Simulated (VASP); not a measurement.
# TiAl3 (P6_3/mmc) in VASP: relaxation of cell and atoms with PBE

Aim: the relaxation of cell and atoms of TiAl3 with PBE.

Everything below comes from runs of VASP 6.6.1. Logs are shortened: lines on timing, memory, paths and dates and some standing lists are left out, and cuts for length are marked.

### Step 1. The cell of the first run

Symmetry: P6_3/mmc, No. 194, hexagonal system. Conventional cell: a = 5.566 Å, b = 5.566 Å, c = 4.736 Å, α = 90.00°, β = 90.00°, γ = 120.00°. Ti (site symmetry -6m2) has 12 Al at 2.78 to 2.86 Å within 3.7 Å. Within 3.7 Å of Al (site symmetry mm2) lie 8 Al at 2.78 to 2.86 Å and 4 Ti at 2.78 to 2.86 Å.

The cell was generated, and may not be a known phase.

### Step 2. Relaxation of cell and atoms, PBE

The input, INCAR:

```
PREC     = Accurate       # precision mode
ENCUT    = 600            # plane-wave cutoff, eV
EDIFF    = 1E-6           # SCF threshold, eV
ISMEAR   = 0              # smearing method
SIGMA    = 0.1            # smearing width, eV
LREAL    = F              # projectors in reciprocal space
LASPH    = T              # aspherical terms in the spheres
NELM     = 60             # most SCF steps
ALGO     = Fast           # electronic algorithm
ISIF     = 3              # what is computed and relaxed
LWAVE    = F              # write WAVECAR
LCHARG   = F              # write CHGCAR
GGA      = PE             # functional
IBRION   = 2              # ionic algorithm
NSW      = 100            # ionic steps
EDIFFG   = -0.01          # ionic threshold
```

The input, KPOINTS:

```
regular mesh
0
Gamma
  12 12 8
```

The input, POSCAR:

```
TiAl3
1.0
    5.5658609705      0.0000000000      0.0000000000
   -2.7829304852      4.8201769944      0.0000000000
    0.0000000000      0.0000000000      4.7363393979
Ti Al
2 6
Direct
    0.6666666667      0.3333333333      0.2500000000
    0.3333333333      0.6666666667      0.7500000000
    0.1667148539      0.3334297079      0.2500000000
    0.1667148539      0.8332851461      0.2500000000
    0.6665702921      0.8332851461      0.2500000000
    0.3334297079      0.1667148539      0.7500000000
    0.8332851461      0.1667148539      0.7500000000
    0.8332851461      0.6665702921      0.7500000000
```

Potentials or basis: VASP PAW PBE potentials, release 64 (Ti_sv, Al).

Launch:

```sh
$ cat potpaw_PBE.64/Ti_sv/POTCAR potpaw_PBE.64/Al/POTCAR > POTCAR
$ mpirun -np 1 vasp_std > vasp.out
```

OUTCAR:

```text
PREC = Accurate
   ENCUT = 600
   EDIFF = 1E-6
   ISMEAR = 0
   LREAL = F
   LASPH = T
   NELM = 60
   ISIF = 3
   GGA = PE
   IBRION = 2
   NSW = 100
   EDIFFG = -0.01

 ion  position               nearest neighbor table
   1  0.667  0.333  0.250-   5 2.78   3 2.78   4 2.78   4 2.78   5 2.78   3 2.78   7 2.86   7 2.86
                             8 2.86   8 2.86   6 2.86   6 2.86
   2  0.333  0.667  0.750-   6 2.78   8 2.78   7 2.78   7 2.78   6 2.78   8 2.78   4 2.86   4 2.86
                             3 2.86   3 2.86   5 2.86   5 2.86
   3  0.167  0.333  0.250-   4 2.78   5 2.78   1 2.78   1 2.78   4 2.78   5 2.78   2 2.86   2 2.86
                             7 2.86   7 2.86   6 2.86   6 2.86
   4  0.167  0.833  0.250-   3 2.78   5 2.78   1 2.78   1 2.78   3 2.78   5 2.78   2 2.86   2 2.86
                             6 2.86   6 2.86   8 2.86   8 2.86
   5  0.667  0.833  0.250-   4 2.78   3 2.78   1 2.78   1 2.78   4 2.78   3 2.78   2 2.86   2 2.86
                             7 2.86   7 2.86   8 2.86   8 2.86
   6  0.333  0.167  0.750-   7 2.78   8 2.78   2 2.78   2 2.78   7 2.78   8 2.78   1 2.86   1 2.86
                             4 2.86   4 2.86   3 2.86   3 2.86
   7  0.833  0.167  0.750-   8 2.78   6 2.78   2 2.78   2 2.78   8 2.78   6 2.78   1 2.86   1 2.86
                             5 2.86   5 2.86   3 2.86   3 2.86
   8  0.833  0.667  0.750-   7 2.78   6 2.78   2 2.78   2 2.78   7 2.78   6 2.78   1 2.86   1 2.86
                             4 2.86   4 2.86   5 2.86   5 2.86

  LATTYP: Found a hexagonal cell.
 ALAT       =     5.5658609705
 C/A-ratio  =     0.8509625776

  Lattice vectors:

 A1 = (   5.5658609705,   0.0000000000,   0.0000000000)
 A2 = (  -2.7829304852,   4.8201769944,   0.0000000000)
 A3 = (   0.0000000000,   0.0000000000,   4.7363393979)

Analysis of symmetry for initial positions (statically):
=====================================================================
 Subroutine PRICEL returns:
 Original cell was already a primitive cell.

 Routine SETGRP: Setting up the symmetry group for a
 hexagonal supercell.

 Subroutine GETGRP returns: Found 24 space group operations
 (whereof 12 operations were pure point group operations)
 out of a pool of 24 trial point group operations.

The static configuration has the point symmetry D_3d.
 The point group associated with its full space group is D_6h.

Analysis of symmetry for dynamics (positions and initial velocities):
=====================================================================
 Subroutine PRICEL returns:
 Original cell was already a primitive cell.

 Routine SETGRP: Setting up the symmetry group for a
 hexagonal supercell.

 Subroutine GETGRP returns: Found 24 space group operations
 (whereof 12 operations were pure point group operations)
 out of a pool of 24 trial point group operations.

The dynamic configuration has the point symmetry D_3d.
 The point group associated with its full space group is D_6h.

 Subroutine INISYM returns: Found 24 space group operations
 (whereof 12 operations are pure point group operations),
 and found     1 'primitive' translations

----------------------------------------------------------------------------------------

                                     Primitive cell

  volume of cell :     127.0686

  direct lattice vectors                    reciprocal lattice vectors
     5.565860971  0.000000000  0.000000000     0.179666723  0.103730631  0.000000000
    -2.782930485  4.820176994  0.000000000     0.000000000  0.207461262  0.000000000
     0.000000000  0.000000000  4.736339398     0.000000000  0.000000000  0.211133518

  length of vectors
     5.565860971  5.565860970  4.736339398     0.207461262  0.207461262  0.211133518

  position of ions in fractional coordinates (direct lattice)
     0.666666667  0.333333333  0.250000000
     0.333333333  0.666666667  0.750000000
     0.166714854  0.333429708  0.250000000
     0.166714854  0.833285146  0.250000000
     0.666570292  0.833285146  0.250000000
     0.333429708  0.166714854  0.750000000
     0.833285146  0.166714854  0.750000000
     0.833285146  0.666570292  0.750000000

  ion indices of the primitive-cell ions
   primitive index   ion index
                 1           1
                 2           2
                 3           3
                 4           4
                 5           5
                 6           6
                 7           7
                 8           8

----------------------------------------------------------------------------------------

 KPOINTS: regular mesh

Automatic generation of k-mesh.
 Grid dimensions read from file:
 generate k-points for:   12   12    8

 Generating k-lattice:

  Cartesian coordinates                     Fractional coordinates (reciprocal lattice)
     0.014972227  0.008644219  0.000000000     0.083333333  0.000000000  0.000000000
     0.000000000  0.017288438  0.000000000     0.000000000  0.083333333  0.000000000
     0.000000000  0.000000000  0.026391690     0.000000000  0.000000000  0.125000000

  Length of vectors
     0.017288438  0.017288438  0.026391690

  Shift w.r.t. Gamma in fractional coordinates (k-lattice)
     0.000000000  0.000000000  0.000000000

 Subroutine IBZKPT returns following result:
 ===========================================

 Found     95 irreducible k-points:

 Following reciprocal coordinates:
            Coordinates               Weight
  0.000000  0.000000  0.000000      1.000000
  0.083333  0.000000  0.000000      6.000000
  0.166667  0.000000  0.000000      6.000000
  0.250000  0.000000  0.000000      6.000000
  0.333333  0.000000  0.000000      6.000000
  0.416667  0.000000  0.000000      6.000000
[... 16 lines left out ...]
  0.250000  0.000000  0.125000     12.000000
  0.333333  0.000000  0.125000     12.000000
 [... further k-points ...]
   k-points           NKPTS =     95   k-points in BZ     NKDIM =     95   number of bands    NBANDS=     26
   number of dos      NEDOS =    301   number of ions     NIONS =      8
   total plane-waves  NPLWV =  92160
   dimension x,y,z NGX =    48 NGY =   48 NGZ =   40
   dimension x,y,z NGXF=    96 NGYF=   96 NGZF=   80
   ions per type =               2   6
   NGX,Y,Z   is equivalent  to a cutoff of  14.34, 14.34, 14.04 a.u.
   NGXF,Y,Z  is equivalent  to a cutoff of  28.67, 28.67, 28.08 a.u.
 SYSTEM =  unknown system
   PREC   = accura    normal or accurate (medium, high low for compatibility)
   ISTART =      0    job   : 0-new  1-cont  2-samecut
   ICHARG =      2    charge: 1-file 2-atom 10-const
   ISPIN  =      1    spin polarized calculation?
   LNONCOLLINEAR =      F non collinear calculations
   LSORBIT =      F    spin-orbit coupling
   LASPH  =      T    aspherical Exc in radial PAW
   ENCUT  =  600.0 eV  44.10 Ry    6.64 a.u.  11.12 11.12  9.46*2*pi/ulx,y,z
   NELM   =     60;   NELMIN=  2; NELMDL= -5     # of ELM steps
   EDIFF  = 0.1E-05   stopping-criterion for ELM
   LREAL  =      F    real-space projection
   EDIFFG = -.1E-01   stopping-criterion for IOM
   NSW    =    100    number of steps for IOM
   IBRION =      2    ionic relax: 0-MD 1-quasi-New 2-CG
   NFREE  =      1    steps in history (QN), initial steepest desc. (CG)
   ISIF   =      3    stress and relaxation
   ISYM   =      2    0-nonsym 1-usesym 2-fastsym
   POTIM  = 0.5000    time-step for ionic-motion
   TEBEG  =    0.0;   TEEND  =   0.0 temperature during run
   PSTRESS=    0.0 pullay stress
   NELECT =      42.0000    total number of electrons
   NUPDOWN=      -1.0000    fix difference up-down
   EMIN   =  10.00;   EMAX   =-10.00  energy-range for DOS
   EFERMI =   0.00;   METHOD = LEGACY
   ISMEAR =     0;   SIGMA  =   0.10  broadening in eV -4-tet -1-fermi 0-gaus
   EFERMI_NEDOS =   21; number of points for ismear=-14 and -15
   IALGO  =     68    algorithm
   IMIX   =      4    mixing-type and parameters
     AMIX     =   0.40;   BMIX     =  1.00
     AMIX_MAG =   1.60;   BMIX_MAG =  1.00
  volume/ion in A,a.u.               =      15.88       107.19
  Fermi-wavevector in a.u.,A,eV,Ry     =   1.131910  2.139000 17.432058  1.281220
  Thomas-Fermi vector in A             =   2.268610
   LORBIT       =      0    0 simple, 1 ext, 2 COOP (PROOUT), +10 PAW based schemes
   GGA     = PE    functional components
   LHFCALC =     F    Hartree Fock is set to
   AEXX    =    0.0000 exact exchange contribution
   IVDW    =     0    specifies the selected vdW correction
   LEPSILON=     F    determine dielectric tensor
   LRPA    =     F    only Hartree local field effects (RPA)
 conjugate gradient relaxation of ions
 non-spin polarized calculation
 RMM-DIIS sequential band-by-band and
 Gauss-broadening in eV      SIGMA  =   0.10
  energy-cutoff  :      600.00
  volume of cell :      127.07
 maximum number of plane-waves:      4273
 NGX is ok and might be reduce to    48

--------------------------------------- Ionic step        1  -------------------------------------------

 number of electron      41.9999995 magnetization

 Free energy of the ion-electron system (eV)
  ---------------------------------------------------
  ext. energy  EPLUGINS =         0.00000000
  ---------------------------------------------------
  free energy    TOTEN  =       -40.69816194 eV

  energy without entropy =      -40.67158018  energy(sigma->0) =      -40.68487106

------------------------ aborting loop because EDIFF is reached ----------------------------------------

  FORCE on cell =-STRESS in cart. coord.  units (eV):
  Direction    XX          YY          ZZ          XY          YZ          ZX
  --------------------------------------------------------------------------------------
  -------------------------------------------------------------------------------------
  Total        0.1028590      0.1028590     -0.0781701      0.0000000      0.0000000      0.0000000
  in kB        1.2969247      1.2969247     -0.9856275      0.0000000      0.0000000      0.0000000
  external PRESSURE =       0.5360739 kB  Pullay stress =       0.0000000 kB
[... 195 lines left out ...]
  energy  without entropy=      -40.6735697880  energy(sigma->0) =      -40.68672774

--------------------------------------- Ionic step        6  -------------------------------------------

 number of electron      41.9999995 magnetization

 Free energy of the ion-electron system (eV)
  ---------------------------------------------------
  ext. energy  EPLUGINS =         0.00000000
  ---------------------------------------------------
  free energy    TOTEN  =       -40.69991686 eV

  energy without entropy =      -40.67355226  energy(sigma->0) =      -40.68673456

 E-fermi :   8.7389     XC(G=0): -10.7276

 val. band max:        8.7328973529   @ k =   0.3333   0.1667   0.0000
 cond. band min:       8.7400233227   @ k =   0.0833   0.0000   0.3750
 fundamental gap:      0.0071259698
 Fermi energy:         8.7389411485

 k-point     1 :       0.0000    0.0000    0.0000
  band No.  band energies     occupation
      1     -48.1756      2.00000
      2     -48.1736      2.00000
      3     -24.5094      2.00000
      4     -24.5094      2.00000
      5     -24.4966      2.00000
      6     -24.4966      2.00000
[... 685 lines left out ...]
     25       9.8207      0.00000
     26      10.0643      0.00000

 [... further k-points ...]

------------------------ aborting loop because EDIFF is reached ----------------------------------------

  FORCE on cell =-STRESS in cart. coord.  units (eV):
  Direction    XX          YY          ZZ          XY          YZ          ZX
  --------------------------------------------------------------------------------------
  -------------------------------------------------------------------------------------
  Total        0.0544143      0.0544143     -0.0218963      0.0000000      0.0000000      0.0000000
  in kB        0.6863058      0.6863058     -0.2761694      0.0000000      0.0000000      0.0000000
  external PRESSURE =       0.3654807 kB  Pullay stress =       0.0000000 kB
[... 23 lines left out ...]
  FREE ENERGIE OF THE ION-ELECTRON SYSTEM (eV)
  ---------------------------------------------------
  free  energy   TOTEN  =       -40.6999168584 eV

  energy  without entropy=      -40.6735522620  energy(sigma->0) =      -40.68673456

 reached required accuracy - stopping structural energy minimisation
```

Run time: 81 min. Hardware: 1 thread of Intel Xeon 8259CL, shared host; peak memory 0.55 GiB.

What came out:

| Item | Value |
| --- | --- |
| Free energy | -40.6999 eV |
| Relaxed volume | 15.88 Å³/atom |
| Relaxed cell | a = 5.571 Å, b = 5.571 Å, c = 4.726 Å, α = 90.00°, β = 90.00°, γ = 120.00° |
| Space group after relaxing (to 0.1 Å) | P6_3/mmc (No. 194) |
| Energy gained by relaxing | 0.2 meV/atom |
| Ionic steps | 6 |
| Pressure after relaxing | 0.0 GPa |
| Largest force after relaxing | 0.005 eV/Å |
| Band gap on the k mesh | zero (bands 21 and 22 overlap by 1.15 eV) |

Forces on the atoms (eV/Å):
```
Ti   0.000  0.000  0.000
Ti   0.000  0.000  0.000
Al   0.000  0.005  0.000
Al   0.004 -0.002  0.000
Al  -0.004 -0.002  0.000
Al   0.004  0.002  0.000
Al  -0.004  0.002  0.000
Al   0.000 -0.005  0.000
```

Step by step:
```tsv
step	energy change (eV)	largest force (eV/Å)	pressure (GPa)	volume (Å³)
1	0.0000	0.0686	0.05	127.07
2	-0.0012	0.0358	-0.06	127.17
3	-0.0016	0.0075	-0.15	127.25
4	-0.0016	0.0008	-0.17	127.27
5	-0.0017	0.0062	0.09	126.93
6	-0.0018	0.0045	0.04	127.03
```

Final structure:
```yaml
crystal:
  lattice:
    - [5.57107, 0.00000, 0.00000]
    - [-2.78553, 4.82469, 0.00000]
    - [0.00000, 0.00000, 4.72605]
  atoms:
    - { symbol: Ti, position: [0.66667, 0.33333, 0.25000] }
    - { symbol: Ti, position: [0.33333, 0.66667, 0.75000] }
    - { symbol: Al, position: [0.16592, 0.33185, 0.25000] }
    - { symbol: Al, position: [0.16592, 0.83408, 0.25000] }
    - { symbol: Al, position: [0.66815, 0.83408, 0.25000] }
    - { symbol: Al, position: [0.33185, 0.16592, 0.75000] }
    - { symbol: Al, position: [0.83408, 0.16592, 0.75000] }
    - { symbol: Al, position: [0.83408, 0.66815, 0.75000] }
```
